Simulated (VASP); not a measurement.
The system is AlFe.

```
CELL_PARAMETERS angstrom
2.91000 0.00000 0.00000
0.00000 2.91000 0.00000
0.00000 0.00000 2.91000
ATOMIC_POSITIONS crystal
Fe 0.50000 0.50000 0.50000
Al 0.00000 0.00000 0.00000
```

| Item | Value |
| --- | --- |
| Program | VASP 6.6.1 |
| Task | relaxation of cell and atoms |
| Functional | PBE-based screened hybrid with 25 % exact exchange |
| Potentials or basis | VASP PAW PBE potentials, release 64 (Fe, Al) |
| Cutoff | 600 eV |
| k mesh | 5 × 5 × 5 |
| Occupations | fermi-dirac, width 0.05 eV |
| Spin | collinear spin, ferromagnetic start |
| Starting moments | [3.0, 0.0] μB |

At the start: pressure -10.8 GPa; volume 12.32 Å³/atom.

Task: How do energy, volume and symmetry change on relaxing?

Result: Over 3 steps the energy falls by 29.1 meV/atom and the volume is 11.53 Å³/atom (-6.5 %); space group Pm-3m (No. 221, to 0.1 Å) before and after; moment 0.87 μB per cell.

The path:
| step | energy change (eV) | largest force (eV/Å) | pressure (GPa) | volume (Å³) |
| --- | --- | --- | --- | --- |
| 1 | 0.0000 | 0.0000 | -10.84 | 24.64 |
| 2 | -0.0133 | 0.0000 | 11.94 | 21.79 |
| 3 | -0.0582 | 0.0000 | -0.11 | 23.05 |

Final structure:
```xyz
2
Lattice="2.8460 0.0000 0.0000 0.0000 2.8460 0.0000 0.0000 0.0000 2.8460" Properties=species:S:1:pos:R:3 pbc="T T T"
Fe    1.4230    1.4230    1.4230
Al    0.0000    0.0000    0.0000
```

Caveat: the k points lie up to 0.44 Å⁻¹ apart in the final cell; the PAW data sets were made with another functional, which shifts forces and pressure a little.

The VASP run behind this (2 atoms in its input) took 41 min (wall time) on one MPI rank of Intel Xeon (Emerald Rapids). The command was `mpirun -np 1 vasp_std > vasp.out`. The host was shared with other jobs, which can slow a run.
